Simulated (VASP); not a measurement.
# Sc3As (Immm) in VASP: a series of runs, part 2 of 2

VASP 6.6.1. The steps go on from the part before.

## 3. Single point, PBE

This run uses another cell than the first one, of 21.45 Å³/atom.

Input file INCAR:

```
PREC = Accurate ; ENCUT = 520
EDIFF = 1E-7 ; ISMEAR = 0
SIGMA = 0.1 ; LREAL = False
LASPH = True ; NELM = 100
ALGO = Normal ; ISIF = 2
LWAVE = False ; LCHARG = False
GGA = PE ; NBANDS = 27
```

Input file KPOINTS:

```
regular mesh
0
Gamma
  6 6 6
```

Input file POSCAR:

```
Sc3As
1.0
   -1.7958748777      2.3277753411      5.1305004379
    1.7958748777     -2.3277753411      5.1305004379
    1.7958748777      2.3277753411     -5.1305004379
Sc As
3 1
Direct
    0.2912271118      0.7912271118      0.5000000000
    0.7087728882      0.2087728882      0.5000000000
    0.0000000000      0.0000000000      0.0000000000
    0.5000000000      0.5000000000      0.0000000000
```

Potentials or basis: VASP PAW PBE potentials, release 64 (Sc_sv, As).

Run with:

```
$ cat potpaw_PBE.64/Sc_sv/POTCAR potpaw_PBE.64/As/POTCAR > POTCAR
$ mpirun -np 1 vasp_std > vasp.out
```

OUTCAR:

```text
PREC = Accurate
   ENCUT = 520
   EDIFF = 1E-7
   ISMEAR = 0
   LREAL = False
   LASPH = True
   NELM = 100
   ISIF = 2
   GGA = PE

 ion  position               nearest neighbor table
   1  0.291  0.791  0.500-   4 2.80   4 2.80   2 3.06   2 3.06   2 3.06   2 3.06   3 3.16   3 3.16

   2  0.709  0.209  0.500-   4 2.80   4 2.80   1 3.06   1 3.06   1 3.06   1 3.06   3 3.16   3 3.16

   3  0.000  0.000  0.000-   4 2.94   4 2.94   4 2.94   4 2.94   2 3.16   1 3.16   1 3.16   2 3.16

[... 924 lines left out ...]
  Direction    XX          YY          ZZ          XY          YZ          ZX
  --------------------------------------------------------------------------------------
  -------------------------------------------------------------------------------------
  Total       -0.0085720      0.0408348      0.0631958     -0.0000000      0.0000000      0.0000000
  in kB       -0.1600867      0.7626135      1.1802175     -0.0000000      0.0000000      0.0000000
  external PRESSURE =       0.5942481 kB  Pullay stress =       0.0000000 kB

 VOLUME and BASIS-vectors are now :
 -----------------------------------------------------------------------------
  energy-cutoff  :      520.00
  volume of cell :       85.79
      direct lattice vectors                 reciprocal lattice vectors
    -1.795874878  2.327775341  5.130500438     0.000000000  0.214797361  0.097456380
     1.795874878 -2.327775341  5.130500438     0.278415833  0.000000000  0.097456380
     1.795874878  2.327775341 -5.130500438     0.278415833  0.214797361  0.000000000

 POSITION                                       TOTAL-FORCE (eV/Angst)
 -----------------------------------------------------------------------------------
      1.79587      0.00000      2.98828        -0.000000     -0.000000     -0.000901
     -0.00000      2.32778      2.14222         0.000000      0.000000      0.000901
      0.00000      0.00000      0.00000        -0.000000     -0.000000      0.000000
      0.00000      0.00000      5.13050        -0.000000     -0.000000     -0.000000
 -----------------------------------------------------------------------------------
    total drift:                                0.000000      0.000000     -0.000000

  FREE ENERGIE OF THE ION-ELECTRON SYSTEM (eV)
  ---------------------------------------------------
  free  energy   TOTEN  =       -25.6802923768 eV

  energy  without entropy=      -25.6679851480  energy(sigma->0) =      -25.67413876
```

stdout:

```text
POSCAR found type information on POSCAR ScAs
 POSCAR found :  2 types and       4 ions
 scaLAPACK will be used
 LDA part: xc-table for (Slater+PW92), standard interpolation
 POSCAR, INCAR and KPOINTS ok, starting setup
 FFT: planning ... GRIDC
 FFT: planning ... GRID_SOFT
 FFT: planning ... GRID
 WAVECAR not read
 entering main loop
```

It took 2.3 min on 1 thread of Intel Xeon Platinum 8488C (Sapphire Rapids), shared host; peak memory 0.36 GiB.

What came out:

```
Free energy            : -25.6803 eV
Pressure               : 0.1 GPa
Band gap on the k mesh : zero (bands 19 and 20 overlap by 0.71 eV)
```

Stress tensor (GPa, compression positive):
```
-0.02  0.00  0.00
 0.00  0.08  0.00
 0.00  0.00  0.12
```

Levels at points of the mesh, in eV from the Fermi level:
```csv
k point,band 15,band 16,band 17,band 18,band 19,band 20,band 21,band 22,band 23,band 24
"(0.00, 0.00, 0.00)",-3.33,-2.98,-1.26,-0.88,-0.42,0.16,0.43,0.57,1.31,1.77
"(0.50, 0.00, 0.00)",-4.09,-1.75,-1.53,-0.44,-0.26,0.42,0.70,0.91,0.92,1.15
"(0.00, 0.50, 0.00)",-3.47,-3.27,-1.54,-1.25,-0.06,0.32,0.88,0.94,1.00,1.57
"(0.50, 0.50, 0.00)",-3.37,-2.99,-1.68,-1.20,0.23,0.30,0.31,0.39,1.16,1.73
"(0.50, 0.50, 0.50)",-2.63,-2.04,-1.16,-0.92,-0.80,-0.05,0.76,0.80,0.88,1.41
```

## 4. Relaxation of cell and atoms, PBE

Input file INCAR:

```
SYSTEM = Sc3As
ALGO = Fast
EDIFF = 1E-6
EDIFFG = -0.04
ENCUT = 600
GGA = PE
IBRION = 2
ISIF = 3
ISMEAR = 0
LASPH = .TRUE.
LCHARG = .FALSE.
LREAL = .FALSE.
LWAVE = .FALSE.
NELM = 100
NSW = 90
PREC = Accurate
SIGMA = 0.1
```

Input file KPOINTS:

```
k-points
0
G
  6 6 6
  0 0 0
```

Input file POSCAR:

```
Sc3As
1.0
   -1.9278696861      2.1938772651      4.9321756932
    1.9278696861     -2.1938772651      4.9321756932
    1.9278696861      2.1938772651     -4.9321756932
Sc As
3 1
Direct
    0.2739846372      0.7739846372      0.5000000000
    0.7260153628      0.2260153628      0.5000000000
    0.0000000000      0.0000000000      0.0000000000
    0.5000000000      0.5000000000      0.0000000000
```

Run with:

```
$ cat potpaw_PBE.64/Sc_sv/POTCAR potpaw_PBE.64/As/POTCAR > POTCAR
$ mpirun -np 1 vasp_std > vasp.out
```

Run time: 36 min. Hardware: 1 thread of Intel Xeon Platinum 8488C (Sapphire Rapids), shared host; peak memory 0.42 GiB.

Results (log left out):

```yaml
Free_energy: -25.6801 eV
Relaxed_volume: 21.44 Å³/atom
Relaxed_cell: a = 5.919 Å, b = 5.919 Å, c = 5.919 Å, α = 144.70°, β = 133.75°, γ = 59.49°
Space_group_after_relaxing_to_0.1_Å: Immm (No. 71)
Energy_gained_by_relaxing: 42.4 meV/atom
Ionic_steps: 12
Pressure_after_relaxing: 0.1 GPa
Largest_force_after_relaxing: 0.030 eV/Å
Band_gap_on_the_k_mesh: zero (bands 19 and 20 overlap by 0.73 eV)
```

Forces on the atoms (eV/Å):
```
Sc   0.000  0.000  0.030
Sc   0.000  0.000 -0.030
Sc   0.000  0.000  0.000
As   0.000  0.000  0.000
```

Stress tensor (GPa, compression positive):
```
 0.10  0.00  0.00
 0.00  0.18  0.00
 0.00  0.00 -0.05
```

The path:
```csv
step,energy change (eV),largest force (eV/Å),pressure (GPa),volume (Å³)
1,0.0000,0.2269,0.31,83.44
2,-0.0210,0.2827,0.05,83.93
3,-0.0798,0.3739,-0.64,85.29
4,-0.0931,0.2937,-1.21,87.65
5,-0.1096,0.3664,-1.10,86.49
6,-0.1245,0.3209,-0.62,86.08
7,-0.1348,0.2339,0.20,85.46
8,-0.1462,0.2029,0.12,85.56
9,-0.1663,0.1113,-0.06,85.82
10,-0.1688,0.0709,-0.11,85.93
11,-0.1688,0.0661,-0.12,85.93
12,-0.1695,0.0296,0.08,85.75
```

Final structure:
```yaml
crystal:
  lattice:
    - [-1.79459, 2.32463, 5.13875]
    - [1.79459, -2.32463, 5.13875]
    - [1.79459, 2.32463, -5.13875]
  atoms:
    - { symbol: Sc, position: [0.29082, 0.79082, 0.50000] }
    - { symbol: Sc, position: [0.70918, 0.20918, 0.50000] }
    - { symbol: Sc, position: [0.00000, 0.00000, 0.00000] }
    - { symbol: As, position: [0.50000, 0.50000, 0.00000] }
```

Levels at points of the mesh, in eV from the Fermi level:
```tsv
k point	band 17	band 18	band 19	band 20	band 21	band 22
(0.00, 0.00, 0.00)	-1.23	-0.89	-0.42	0.17	0.43	0.58
(0.50, 0.00, 0.00)	-1.53	-0.44	-0.27	0.43	0.71	0.90
(0.00, 0.50, 0.00)	-1.54	-1.26	-0.05	0.32	0.87	0.94
(0.50, 0.50, 0.00)	-1.68	-1.19	0.23	0.29	0.31	0.41
(0.50, 0.50, 0.50)	-1.16	-0.89	-0.81	-0.07	0.75	0.80
```

## 5. Summary

| task | cell | cutoff (eV) | gap on the mesh (eV) | pressure (GPa) | largest force (eV/Å) |
| --- | --- | --- | --- | --- | --- |
| single point | a = 5.732 Å, angles 140.7, 135.0, 61.3°, 4 atoms, atomic positions A | 520 | none | 0.3 | 0.23 |
| single point | a = 5.913 Å, angles 144.6, 133.6, 59.6°, 4 atoms, atomic positions B | 520 | none | 0.1 | - |
| relaxation of cell and atoms | relaxed from a = 5.732 Å, angles 140.7, 135.0, 61.3°, 4 atoms, atomic positions A | 600 | none | 0.1 | 0.03 |

Alike in all rows: level PBE; potentials or basis VASP PAW PBE potentials, release 64 (Sc_sv, As); no spin polarisation; k mesh 6 × 6 × 6; smearing gaussian 0.1 eV.

Total energies depend on the potentials used, so only differences within one code and one set of settings carry meaning.
